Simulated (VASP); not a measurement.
# ZrB2 (P6/mmm) in VASP: further runs

ZrB2 is run at these levels: PBEsol; tasks: relaxation of cell and atoms.

Everything below comes from runs of VASP 6.6.1. Logs are shortened: lines on timing, memory, paths and dates and some standing lists are left out, and cuts for length are marked.

**1. The cell of the first run**

Symmetry: P6/mmm, No. 191, hexagonal system. Conventional cell: a = 3.155 Å, b = 3.155 Å, c = 3.506 Å, α = 90.00°, β = 90.00°, γ = 120.00°. Zr (site symmetry 6/mmm) has 12 B at 2.53 Å and 6 Zr at 3.16 Å within 3.3 Å. Within 2.4 Å of B (site symmetry -6m2) lie 3 B at 1.82 Å.

**2. Relaxation of cell and atoms, PBEsol, target pressure 15 GPa, at which the enthalpy is minimised**

Contents of INCAR:

```
SYSTEM = ZrB2
PREC = Accurate
ENCUT = 600
EDIFF = 1E-6
ISMEAR = -1
SIGMA = 0.1
LREAL = .FALSE.
LASPH = .TRUE.
NELM = 100
ALGO = Normal
ISIF = 3
LWAVE = .FALSE.
LCHARG = .FALSE.
GGA = PS
IBRION = 2
NSW = 100
EDIFFG = -0.002
PSTRESS = 150.0
```

Contents of KPOINTS:

```
Automatic mesh
0
G
  16 16 12
  0 0 0
```

Contents of POSCAR:

```
ZrB2
1.0
    3.1552029036      0.0000000000      0.0000000000
   -1.5776014518      2.7324858686      0.0000000000
    0.0000000000      0.0000000000      3.5063834979
Zr B
1 2
Direct
    0.0000000000      0.0000000000      0.0000000000
    0.3333333333      0.6666666667      0.5000000000
    0.6666666667      0.3333333333      0.5000000000
```

Potentials or basis: VASP PAW PBE potentials, release 64 (Zr_sv, B).

The run is started by

```console
> cat potpaw_PBE.64/Zr_sv/POTCAR potpaw_PBE.64/B/POTCAR > POTCAR
> mpirun -np 1 vasp_std > vasp.out
```

OUTCAR:

```text
SYSTEM = ZrB2
   PREC = Accurate
   ENCUT = 600
   EDIFF = 1E-6
   ISMEAR = -1
   LREAL = .FALSE.
   LASPH = .TRUE.
   NELM = 100
   ISIF = 3
   GGA = PS
   IBRION = 2
   NSW = 100
   EDIFFG = -0.002
   PSTRESS = 150.0

 ion  position               nearest neighbor table
   1  0.000  0.000  0.000-   2 2.53   3 2.53   2 2.53   3 2.53   2 2.53   2 2.53   3 2.53   3 2.53
                             3 2.53   3 2.53   2 2.53   2 2.53
   2  0.333  0.667  0.500-   3 1.82   3 1.82   3 1.82   1 2.53   1 2.53   1 2.53   1 2.53   1 2.53
                             1 2.53
   3  0.667  0.333  0.500-   2 1.82   2 1.82   2 1.82   1 2.53   1 2.53   1 2.53   1 2.53   1 2.53
                             1 2.53

  LATTYP: Found a hexagonal cell.
 ALAT       =     3.1552029036
 C/A-ratio  =     1.1113020636

  Lattice vectors:

 A1 = (   3.1552029036,   0.0000000000,   0.0000000000)
 A2 = (  -1.5776014518,   2.7324858686,   0.0000000000)
 A3 = (   0.0000000000,   0.0000000000,   3.5063834979)

Analysis of symmetry for initial positions (statically):
=====================================================================
 Subroutine PRICEL returns:
 Original cell was already a primitive cell.

 Routine SETGRP: Setting up the symmetry group for a
 hexagonal supercell.

 Subroutine GETGRP returns: Found 24 space group operations
 (whereof 24 operations were pure point group operations)
 out of a pool of 24 trial point group operations.

The static configuration has the point symmetry D_6h.

Analysis of symmetry for dynamics (positions and initial velocities):
=====================================================================
 Subroutine PRICEL returns:
 Original cell was already a primitive cell.

 Routine SETGRP: Setting up the symmetry group for a
 hexagonal supercell.

 Subroutine GETGRP returns: Found 24 space group operations
 (whereof 24 operations were pure point group operations)
 out of a pool of 24 trial point group operations.

The dynamic configuration has the point symmetry D_6h.

 Subroutine INISYM returns: Found 24 space group operations
 (whereof 24 operations are pure point group operations),
 and found     1 'primitive' translations

----------------------------------------------------------------------------------------

                                     Primitive cell

  volume of cell :      30.2305

  direct lattice vectors                    reciprocal lattice vectors
     3.155202904  0.000000000  0.000000000     0.316936828  0.182983563  0.000000000
    -1.577601452  2.732485869  0.000000000     0.000000000  0.365967126  0.000000000
     0.000000000  0.000000000  3.506383498     0.000000000  0.000000000  0.285194133

  length of vectors
     3.155202904  3.155202904  3.506383498     0.365967126  0.365967126  0.285194133

  position of ions in fractional coordinates (direct lattice)
     0.000000000  0.000000000  0.000000000
     0.333333333  0.666666667  0.500000000
     0.666666667  0.333333333  0.500000000

  ion indices of the primitive-cell ions
   primitive index   ion index
                 1           1
                 2           2
                 3           3

----------------------------------------------------------------------------------------

 KPOINTS: Automatic mesh

Automatic generation of k-mesh.
 Grid dimensions read from file:
 generate k-points for:   16   16   12

 Generating k-lattice:

  Cartesian coordinates                     Fractional coordinates (reciprocal lattice)
     0.019808552  0.011436473  0.000000000     0.062500000  0.000000000  0.000000000
     0.000000000  0.022872945  0.000000000     0.000000000  0.062500000  0.000000000
     0.000000000  0.000000000  0.023766178     0.000000000  0.000000000  0.083333333

  Length of vectors
     0.022872945  0.022872945  0.023766178

  Shift w.r.t. Gamma in fractional coordinates (k-lattice)
     0.000000000  0.000000000  0.000000000

 Subroutine IBZKPT returns following result:
 ===========================================

 Found    210 irreducible k-points:

 Following reciprocal coordinates:
            Coordinates               Weight
  0.000000  0.000000  0.000000      1.000000
  0.062500  0.000000  0.000000      6.000000
  0.125000  0.000000  0.000000      6.000000
  0.187500  0.000000  0.000000      6.000000
  0.250000  0.000000  0.000000      6.000000
  0.312500  0.000000  0.000000      6.000000
[... 16 lines left out ...]
  0.187500  0.187500  0.000000      6.000000
  0.250000  0.187500  0.000000     12.000000
 [... further k-points ...]
   k-points           NKPTS =    210   k-points in BZ     NKDIM =    210   number of bands    NBANDS=     13
   number of dos      NEDOS =    301   number of ions     NIONS =      3
   total plane-waves  NPLWV =  21952
   dimension x,y,z NGX =    28 NGY =   28 NGZ =   28
   dimension x,y,z NGXF=    56 NGYF=   56 NGZF=   56
   ions per type =               1   2
   NGX,Y,Z   is equivalent  to a cutoff of  14.75, 14.75, 13.28 a.u.
   NGXF,Y,Z  is equivalent  to a cutoff of  29.51, 29.51, 26.55 a.u.
 SYSTEM =  ZrB2
   PREC   = accura    normal or accurate (medium, high low for compatibility)
   ISTART =      0    job   : 0-new  1-cont  2-samecut
   ICHARG =      2    charge: 1-file 2-atom 10-const
   ISPIN  =      1    spin polarized calculation?
   LNONCOLLINEAR =      F non collinear calculations
   LSORBIT =      F    spin-orbit coupling
   LASPH  =      T    aspherical Exc in radial PAW
   ENCUT  =  600.0 eV  44.10 Ry    6.64 a.u.   6.30  6.30  7.00*2*pi/ulx,y,z
   NELM   =    100;   NELMIN=  2; NELMDL= -5     # of ELM steps
   EDIFF  = 0.1E-05   stopping-criterion for ELM
   LREAL  =      F    real-space projection
   EDIFFG = -.2E-02   stopping-criterion for IOM
   NSW    =    100    number of steps for IOM
   IBRION =      2    ionic relax: 0-MD 1-quasi-New 2-CG
   NFREE  =      1    steps in history (QN), initial steepest desc. (CG)
   ISIF   =      3    stress and relaxation
   ISYM   =      2    0-nonsym 1-usesym 2-fastsym
   POTIM  = 0.5000    time-step for ionic-motion
   TEBEG  =    0.0;   TEEND  =   0.0 temperature during run
   PSTRESS=  150.0 pullay stress
   NELECT =      18.0000    total number of electrons
   NUPDOWN=      -1.0000    fix difference up-down
   EMIN   =  10.00;   EMAX   =-10.00  energy-range for DOS
   EFERMI =   0.00;   METHOD = LEGACY
   ISMEAR =    -1;   SIGMA  =   0.10  broadening in eV -4-tet -1-fermi 0-gaus
   EFERMI_NEDOS =   21; number of points for ismear=-14 and -15
   IALGO  =     38    algorithm
   IMIX   =      4    mixing-type and parameters
     AMIX     =   0.40;   BMIX     =  1.00
     AMIX_MAG =   1.60;   BMIX_MAG =  1.00
  volume/ion in A,a.u.               =      10.08        68.00
  Fermi-wavevector in a.u.,A,eV,Ry     =   1.377265  2.602653 25.808325  1.896858
  Thomas-Fermi vector in A             =   2.502434
   LORBIT       =      0    0 simple, 1 ext, 2 COOP (PROOUT), +10 PAW based schemes
   GGA     = PS    functional components
   LHFCALC =     F    Hartree Fock is set to
   AEXX    =    0.0000 exact exchange contribution
   IVDW    =     0    specifies the selected vdW correction
   LEPSILON=     F    determine dielectric tensor
   LRPA    =     F    only Hartree local field effects (RPA)
 conjugate gradient relaxation of ions
 non-spin polarized calculation
  energy-cutoff  :      600.00
  volume of cell :       30.23
 maximum number of plane-waves:      1024
 NGX is ok and might be reduce to    28

--------------------------------------- Ionic step        1  -------------------------------------------

 number of electron      18.0000000 magnetization

 Free energy of the ion-electron system (eV)
  ---------------------------------------------------
  ext. energy  EPLUGINS =         0.00000000
  ---------------------------------------------------
  free energy    TOTEN  =       -26.40887455 eV

  energy without entropy =      -26.40048607  energy(sigma->0) =      -26.40468031

------------------------ aborting loop because EDIFF is reached ----------------------------------------

  FORCE on cell =-STRESS in cart. coord.  units (eV):
  Direction    XX          YY          ZZ          XY          YZ          ZX
  --------------------------------------------------------------------------------------
  -------------------------------------------------------------------------------------
  Total        0.0623408      0.0623408      0.0594485      0.0000000      0.0000000      0.0000000
  in kB        3.3039862      3.3039862      3.1506990      0.0000000      0.0000000      0.0000000
  external PRESSURE =    -146.7471096 kB  Pullay stress =     150.0000000 kB
[... 100 lines left out ...]
  energy  without entropy=      -26.3332597113  energy(sigma->0) =      -26.33719489

  enthalpy is  TOTEN    =       -23.6526800268 eV   P V=        2.6884500413

[... ionic steps 4 to 7 ...]

--------------------------------------- Ionic step        8  -------------------------------------------

 number of electron      18.0000000 magnetization

------------------------ aborting loop because EDIFF is reached ----------------------------------------
[... 73 lines left out ...]
--------------------------------------- Ionic step       10  -------------------------------------------

 number of electron      18.0000000 magnetization

 Free energy of the ion-electron system (eV)
  ---------------------------------------------------
  ext. energy  EPLUGINS =         0.00000000
  ---------------------------------------------------
  free energy    TOTEN  =       -26.33789321 eV

  energy without entropy =      -26.33000766  energy(sigma->0) =      -26.33395044

 E-fermi :  11.2087     XC(G=0): -12.8676

 val. band max:       11.1615537270   @ k =   0.0625   0.0625   0.5000
 cond. band min:      11.2105730098   @ k =   0.1875   0.1875   0.0833
 fundamental gap:      0.0490192828
 Fermi energy:        11.2086933463

 k-point     1 :       0.0000    0.0000    0.0000
  band No.  band energies     occupation
      1     -37.0607      2.00000
      2     -15.3278      2.00000
      3     -14.6597      2.00000
      4     -14.6597      2.00000
      5      -1.7919      2.00000
      6       8.4088      2.00000
      7       8.4088      2.00000
      8       8.4441      2.00000
      9       8.9848      2.00000
     10      14.9296      0.00000
     11      14.9296      0.00000
     12      15.8184      0.00000
     13      15.8184      0.00000
[... 354 lines left out ...]
  band No.  band energies     occupation
      1     -36.9233      2.00000
      2     -15.5831      2.00000
      3     -15.1277      2.00000
      4     -15.0486      2.00000
      5       0.8472      2.00000
      6       4.6881      2.00000
      7       6.3011      2.00000
      8       7.5797      2.00000
      9      10.7963      1.96816
     10      11.3275      0.46719
     11      12.5587      0.00000
     12      17.0315      0.00000
     13      17.9967      0.00000

 [... further k-points ...]

------------------------ aborting loop because EDIFF is reached ----------------------------------------

  FORCE on cell =-STRESS in cart. coord.  units (eV):
  Direction    XX          YY          ZZ          XY          YZ          ZX
  --------------------------------------------------------------------------------------
  -------------------------------------------------------------------------------------
  Total        2.6873847      2.6873847      2.6875846      0.0000000     -0.0000000      0.0000000
  in kB      150.1329642    150.1329642    150.1441320      0.0000000     -0.0000000      0.0000000
  external PRESSURE =       0.1366868 kB  Pullay stress =     150.0000000 kB
[... 22 lines left out ...]
  energy  without entropy=      -26.3300076622  energy(sigma->0) =      -26.33395044

  enthalpy is  TOTEN    =       -23.6528885878 eV   P V=        2.6850046201

 reached required accuracy - stopping structural energy minimisation
```

Wall time 8.8 min (1 thread of Oxide Virtual Turin-like, shared host); peak memory 0.22 GiB.

Results:

- Free energy: -26.3379 eV
- Relaxed volume: 9.56 Å³/atom
- Relaxed cell: a = 3.103 Å, b = 3.103 Å, c = 3.439 Å, α = 90.00°, β = 90.00°, γ = 120.00°
- Space group after relaxing (to 0.1 Å): P6/mmm (No. 191)
- Energy change on relaxing (the run minimises the enthalpy): +23.7 meV/atom
- Ionic steps: 10
- Pressure after relaxing: 15.0 GPa
- Band gap on the k mesh: zero (bands 9 and 10 overlap by 1.21 eV)

The path:
| step | energy change (eV) | largest force (eV/Å) | pressure (GPa) | volume (Å³) |
| --- | --- | --- | --- | --- |
| 1 | 0.0000 | 0.0000 | 0.33 | 30.23 |
| 2 | 0.4910 | 0.0000 | 45.16 | 26.37 |
| 3 | 0.0677 | 0.0000 | 14.62 | 28.72 |
| 4 | 0.0707 | 0.0000 | 14.96 | 28.68 |
| 5 | 0.0736 | 0.0000 | 15.29 | 28.65 |
| 6 | 0.0676 | 0.0000 | 14.59 | 28.72 |
| 7 | 0.0692 | 0.0000 | 14.78 | 28.70 |
| 8 | 0.0723 | 0.0000 | 15.12 | 28.67 |
| 9 | 0.0712 | 0.0000 | 15.03 | 28.68 |
| 10 | 0.0710 | 0.0000 | 15.01 | 28.68 |

Final structure:
```yaml
crystal:
  lattice:
    - [3.10300, 0.00000, 0.00000]
    - [-1.55150, 2.68728, 0.00000]
    - [0.00000, 0.00000, 3.43929]
  atoms:
    - { symbol: Zr, position: [0.00000, 0.00000, 0.00000] }
    - { symbol: B, position: [0.33333, 0.66667, 0.50000] }
    - { symbol: B, position: [0.66667, 0.33333, 0.50000] }
```

Caveat: the cell is relaxed towards a set pressure, so the run minimises the enthalpy, not the energy; the PAW data sets were made with another functional, which shifts forces and pressure a little.

**3. Relaxation of cell and atoms, PBEsol**

This run uses another cell than the first one, of 10.25 Å³/atom.

Contents of INCAR:

```
SYSTEM = ZrB2
ALGO = Normal
EDIFF = 1E-7
EDIFFG = -0.002
ENCUT = 600
GGA = PS
IBRION = 2
ISIF = 3
ISMEAR = -1
LASPH = .TRUE.
LCHARG = .FALSE.
LREAL = .FALSE.
LWAVE = .FALSE.
NELM = 80
NSW = 100
PREC = Accurate
SIGMA = 0.1
```

Contents of KPOINTS:

```
k-points
0
G
  16 16 12
  0 0 0
```

Contents of POSCAR:

```
ZrB2
1.0
    3.1700000000      0.0000000000      0.0000000000
   -1.5850000000      2.7453005300      0.0000000000
    0.0000000000      0.0000000000      3.5330000000
Zr B
1 2
Direct
    0.0000000000      0.0000000000      0.0000000000
    0.3333333333      0.6666666667      0.5000000000
    0.6666666667      0.3333333333      0.5000000000
```

Potentials or basis: VASP PAW PBE potentials, release 64 (Zr_sv, B).

The run is started by

```console
> cat potpaw_PBE.64/Zr_sv/POTCAR potpaw_PBE.64/B/POTCAR > POTCAR
> mpirun -np 1 vasp_std > vasp.out
```

It took 8.4 min on 1 thread of Oxide Virtual Turin-like, shared host; peak memory 0.22 GiB.

The run converged. Its results:

| Property | Result |
| --- | --- |
| Free energy | -26.4092 eV |
| Relaxed volume | 10.09 Å³/atom |
| Relaxed cell | a = 3.156 Å, b = 3.156 Å, c = 3.508 Å, α = 90.00°, β = 90.00°, γ = 120.00° |
| Space group after relaxing (to 0.1 Å) | P6/mmm (No. 191) |
| Energy gained by relaxing | 1.9 meV/atom |
| Ionic steps | 5 |
| Pressure after relaxing | 0.0 GPa |
| Band gap on the k mesh | zero (bands 9 and 10 overlap by 1.16 eV) |

The path:
| step | energy change (eV) | largest force (eV/Å) | pressure (GPa) | volume (Å³) |
| --- | --- | --- | --- | --- |
| 1 | 0.0000 | 0.0000 | -3.77 | 30.75 |
| 2 | 0.0033 | 0.0000 | 5.08 | 29.69 |
| 3 | -0.0057 | 0.0000 | 0.02 | 30.27 |
| 4 | -0.0058 | 0.0000 | -0.01 | 30.27 |
| 5 | -0.0058 | 0.0000 | -0.01 | 30.27 |

Final structure:
```yaml
crystal:
  lattice:
    - [3.15650, 0.00000, 0.00000]
    - [-1.57825, 2.73361, 0.00000]
    - [0.00000, 0.00000, 3.50802]
  atoms:
    - { symbol: Zr, position: [0.00000, 0.00000, 0.00000] }
    - { symbol: B, position: [0.33333, 0.66667, 0.50000] }
    - { symbol: B, position: [0.66667, 0.33333, 0.50000] }
```

Levels at points of the mesh, in eV from the Fermi level:
```tsv
k point	band 6	band 7	band 8	band 9	band 10	band 11	band 12	band 13
(0.00, 0.00, 0.00)	-2.67	-2.67	-2.65	-2.29	3.47	3.47	4.30	4.30
(0.50, 0.00, 0.00)	-8.46	-3.94	-3.06	-2.76	2.29	2.34	5.03	5.13
(0.00, 0.00, 0.50)	-7.01	-0.96	-0.96	0.29	0.29	0.78	0.78	1.91
(0.50, 0.00, 0.50)	-6.97	-4.68	-4.19	-1.95	3.85	4.16	5.42	6.45
```

Caveat: the PAW data sets were made with another functional, which shifts forces and pressure a little.

The gap in the log of VASP goes by the Fermi energy; the results here count the filled bands.